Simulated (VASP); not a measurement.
# GaP (F-43m) in VASP: vibrations by perturbation theory with LDA

Aim: the vibrations by perturbation theory of GaP with LDA.

All numbers are computed with VASP 6.6.1; they aren't measurements. Logs are shortened: lines on timing, memory, paths and dates and some standing lists are left out, and cuts for length are marked.

### 1 The cell of the first run

It takes space group F-43m (No. 216, cubic). The conventional cell has a = 5.391 Å, b = 5.391 Å, c = 5.391 Å, α = 90.00°, β = 90.00°, γ = 90.00°. Within 3.1 Å of Ga (site symmetry -43m) lie 4 P at 2.33 Å. Within 3.1 Å of P (site symmetry -43m) lie 4 Ga at 2.33 Å.

### 2 Vibrations by perturbation theory, LDA

Input file INCAR:

```
SYSTEM = GaP
  ALGO = Normal
  EDIFF = 1E-8
  ENCUT = 500
  GGA_COMPAT = .False.
  IBRION = 8
  ISIF = 2
  ISMEAR = 0
  LASPH = .True.
  LCHARG = .True.
  LEPSILON = .True.
  LREAL = .False.
  LWAVE = .False.
  NELM = 120
  NSW = 1
  PREC = Accurate
  SIGMA = 0.01
```

Input file KPOINTS:

```
k-points
0
Gamma
  8 8 8
  0 0 0
```

Input file POSCAR:

```
GaP
1.0
    0.0000000000      2.6956500742      2.6956500742
    2.6956500742      0.0000000000      2.6956500742
    2.6956500742      2.6956500742      0.0000000000
Ga P
1 1
Direct
    0.0000000000      0.0000000000      0.0000000000
    0.2500000000      0.2500000000      0.2500000000
```

Potentials or basis: VASP PAW LDA potentials, release 64 (Ga_d, P).

Run with:

```
> cat potpaw_LDA.64/Ga_d/POTCAR potpaw_LDA.64/P/POTCAR > POTCAR
> mpirun -np 1 vasp_std > vasp.out
```

OUTCAR:

```text
SYSTEM = GaP
   EDIFF = 1E-8
   ENCUT = 500
   IBRION = 8
   ISIF = 2
   ISMEAR = 0
   LASPH = .True.
   LEPSILON = .True.
   LREAL = .False.
   NELM = 120
   NSW = 1
   PREC = Accurate

 ion  position               nearest neighbor table
   1  0.000  0.000  0.000-   2 2.33   2 2.33   2 2.33   2 2.33
   2  0.250  0.250  0.250-   1 2.33   1 2.33   1 2.33   1 2.33

  LATTYP: Found a face centered cubic cell.
 ALAT       =     5.3913001484

  Lattice vectors:

 A1 = (   0.0000000000,   2.6956500742,   2.6956500742)
 A2 = (   2.6956500742,   0.0000000000,   2.6956500742)
 A3 = (   2.6956500742,   2.6956500742,   0.0000000000)

Analysis of symmetry for initial positions (statically):
=====================================================================
 Subroutine PRICEL returns:
 Original cell was already a primitive cell.

 Routine SETGRP: Setting up the symmetry group for a
 face centered cubic supercell.

 Subroutine GETGRP returns: Found 24 space group operations
 (whereof 24 operations were pure point group operations)
 out of a pool of 48 trial point group operations.

The static configuration has the point symmetry T_d .

Analysis of symmetry for dynamics (positions and initial velocities):
=====================================================================
 Subroutine PRICEL returns:
 Original cell was already a primitive cell.

 Routine SETGRP: Setting up the symmetry group for a
 face centered cubic supercell.

 Subroutine GETGRP returns: Found 24 space group operations
 (whereof 24 operations were pure point group operations)
 out of a pool of 48 trial point group operations.

The dynamic configuration has the point symmetry T_d .

 Subroutine INISYM returns: Found 24 space group operations
 (whereof 24 operations are pure point group operations),
 and found     1 'primitive' translations

[... 614 lines left out ...]
     0.01285  0.00000  0.00000
     0.00000 -0.00432 -7.77299
     0.00000 -7.77299 -0.00432

 MACROSCOPIC STATIC DIELECTRIC TENSOR (including local field effects in DFT)
 ------------------------------------------------------
          11.461964    -0.000000    -0.000000
          -0.000000    11.461964     0.000000
           0.000000     0.000000    11.461964
 ------------------------------------------------------

 PIEZOELECTRIC TENSOR (including local field effects)  for field in x, y, z        (e  Angst)
          XX          YY          ZZ          XY          YZ          ZX
  --------------------------------------------------------------------------------
  x    -0.00000     0.00000     0.00000     0.00000    -1.92242     0.00000
  y     0.00000     0.00000    -0.00000     0.00000    -0.00000    -1.92242
  z     0.00000    -0.00000    -0.00000    -1.92242     0.00000     0.00000

 PIEZOELECTRIC TENSOR (including local field effects)  for field in x, y, z        (C/m^2)
          XX          YY          ZZ          XY          YZ          ZX
  --------------------------------------------------------------------------------
  x    -0.00000     0.00000     0.00000     0.00000    -0.78621     0.00000
  y     0.00000     0.00000    -0.00000     0.00000    -0.00000    -0.78621
  z     0.00000    -0.00000    -0.00000    -0.78621     0.00000     0.00000

 BORN EFFECTIVE CHARGES (including local field effects) (in |e|, cummulative output)
 ---------------------------------------------------------------------------------
 ion    1
    1     2.11740     0.00000     0.00000
    2     0.00000     2.11740     0.00000
    3     0.00000     0.00000     2.11740
 ion    2
    1    -2.11740     0.00000     0.00000
    2     0.00000    -2.11740     0.00000
    3     0.00000     0.00000    -2.11740

 INTERNAL STRAIN TENSOR FOR ION    2 for displacements in x,y,z  (eV/Angst):
          X           Y           Z          XY          YZ          ZX
  --------------------------------------------------------------------------------
  x     0.00000    -0.00000    -0.00000     0.00000    -7.77299     0.00000
  y    -0.00000     0.00000    -0.00000     0.00000     0.00000    -7.77299
  z    -0.00000    -0.00000     0.00000    -7.77299     0.00000     0.00000

 SECOND DERIVATIVES (NOT SYMMETRIZED)
 ------------------------------------
               1X          1Y          1Z          2X          2Y          2Z
  1X   -10.505767    0.000000    0.000000   10.505767    0.000000    0.000000
  1Y     0.000000  -10.505767    0.000000    0.000000   10.505767    0.000000
  1Z     0.000000    0.000000  -10.505767    0.000000    0.000000   10.505767
  2X    10.503828    0.000000    0.000000  -10.503828    0.000000    0.000000
  2Y     0.000000   10.503828    0.000000    0.000000  -10.503828    0.000000
  2Z     0.000000    0.000000   10.503828    0.000000    0.000000  -10.503828

 Eigenvectors and eigenvalues of the dynamical matrix
 ----------------------------------------------------

   1 f  =   10.941036 THz    68.744555 2PiTHz  364.953670 cm-1    45.248468 meV
             X         Y         Z           dx          dy          dz
      0.000000  0.000000  0.000000     0.000000    0.554649    0.000000
      1.347825  1.347825  1.347825     0.000000   -0.832085    0.000000
[... 21 lines left out ...]
   6 f/i=    0.000466 THz     0.002928 2PiTHz    0.015542 cm-1     0.001927 meV
             X         Y         Z           dx          dy          dz
      0.000000  0.000000  0.000000     0.000000    0.000000    0.832085
      1.347825  1.347825  1.347825     0.000000    0.000000    0.554649

--------------------------------------------------------------------------------------------------------

 MACROSCOPIC STATIC DIELECTRIC TENSOR IONIC CONTRIBUTION
 ------------------------------------------------------
           1.971357     0.000000     0.000000
           0.000000     1.971357     0.000000
           0.000000     0.000000     1.971357
 ------------------------------------------------------

 ELASTIC MODULI CONTR FROM IONIC RELAXATION (kBar)
 Direction    XX          YY          ZZ          XY          YZ          ZX
 --------------------------------------------------------------------------------
 XX          -0.0000      0.0000      0.0000     -0.0000      0.0000      0.0000
 YY           0.0000     -0.0000     -0.0000     -0.0000     -0.0000      0.0000
 ZZ           0.0000     -0.0000     -0.0000      0.0000     -0.0000      0.0000
 XY          -0.0000     -0.0000      0.0000   -232.4206      0.0000      0.0000
 YZ           0.0000     -0.0000     -0.0000      0.0000   -232.4206      0.0000
 ZX           0.0000      0.0000      0.0000      0.0000      0.0000   -232.4206
 --------------------------------------------------------------------------------

 PIEZOELECTRIC TENSOR IONIC CONTR  for field in x, y, z        (C/m^2)
          XX          YY          ZZ          XY          YZ          ZX
  --------------------------------------------------------------------------------
  x    -0.00000     0.00000     0.00000     0.00000     0.63693     0.00000
  y    -0.00000    -0.00000    -0.00000     0.00000     0.00000     0.63693
  z     0.00000     0.00000    -0.00000     0.63693     0.00000     0.00000
```

OSZICAR:

```text
N       E                     dE             d eps       ncg     rms          rms(c)
DAV:   1     0.735348251715E+02    0.73535E+02   -0.93658E+03   786   0.194E+03
DAV:   2    -0.494892779030E+01   -0.78484E+02   -0.75285E+02   829   0.317E+02
DAV:   3    -0.106810937680E+02   -0.57322E+01   -0.56978E+01   949   0.734E+01
DAV:   4    -0.107824943592E+02   -0.10140E+00   -0.10129E+00   921   0.105E+01
[... 205 lines left out ...]
RMM:   8    -0.476661365612E-01    0.20578E-05   -0.80725E-07  4818   0.142E-03    0.625E-05
RMM:   9    -0.476656849054E-01    0.45166E-06   -0.38784E-08  4927   0.437E-04    0.115E-04
RMM:  10    -0.476654029087E-01    0.28200E-06   -0.26300E-08  4757   0.147E-04    0.737E-06
RMM:  11    -0.476654715852E-01   -0.68677E-07   -0.11838E-08  4920   0.561E-05    0.367E-06
RMM:  12    -0.476654734699E-01   -0.18847E-08   -0.92871E-09  4949   0.232E-05    0.119E-06
 Linear response finished
```

stdout:

```text
POSCAR found type information on POSCAR GaP
 POSCAR found :  2 types and       2 ions
 scaLAPACK will be used
 LDA part: xc-table for (Slater(with rela. corr.)+CA(PZ))
 , standard interpolation
 POSCAR, INCAR and KPOINTS ok, starting setup
 FFT: planning ... GRIDC
 FFT: planning ... GRID_SOFT
 FFT: planning ... GRID
[... 24 lines left out ...]
 Linear response to external field, progress :
  Direction:   3
 dielectric tensor                  component  3 :     2.821     2.485    11.462
 Linear response DOF=           2
 Linear response progress:
 first order change of Fermi-energy   0.57381E-01
 force on displaced ion       1 direction 1 : -10.506   0.000   0.000
 Born effective charge ion    1 direction 1 :   2.050   0.000   0.000
 Linear response progress:
 first order change of Fermi-energy  -0.56653E-01
 force on displaced ion       2 direction 1 : -10.504   0.000   0.000
 Born effective charge ion    2 direction 1 :  -2.190   0.000   0.000
 Born effective charges drift removed
 Linear response finished
```

Wall time 12 min (1 thread of Intel Xeon 8481C, shared host); peak memory 0.25 GiB.

Results:

- Electronic dielectric tensor (diagonal): 11.46
- Born charges (mean of the diagonal): Ga +2.12; P -2.12 e
- Highest phonon frequency at Γ, LO-TO splitting left out: 365 cm⁻¹

Phonon frequencies in cm⁻¹ (negative: imaginary):
| q point | frequencies |
| --- | --- |
| (0.000, 0.000, 0.000) | 0 0 0 365 365 365 |

Electronic dielectric tensor:
```
11.46  0.00  0.00
 0.00 11.46  0.00
 0.00  0.00 11.46
```

Born effective charge tensors (e):
atom 1, Ga
```
2.12 0.00 0.00
0.00 2.12 0.00
0.00 0.00 2.12
```
atom 2, P
```
-2.12  0.00  0.00
 0.00 -2.12  0.00
 0.00  0.00 -2.12
```
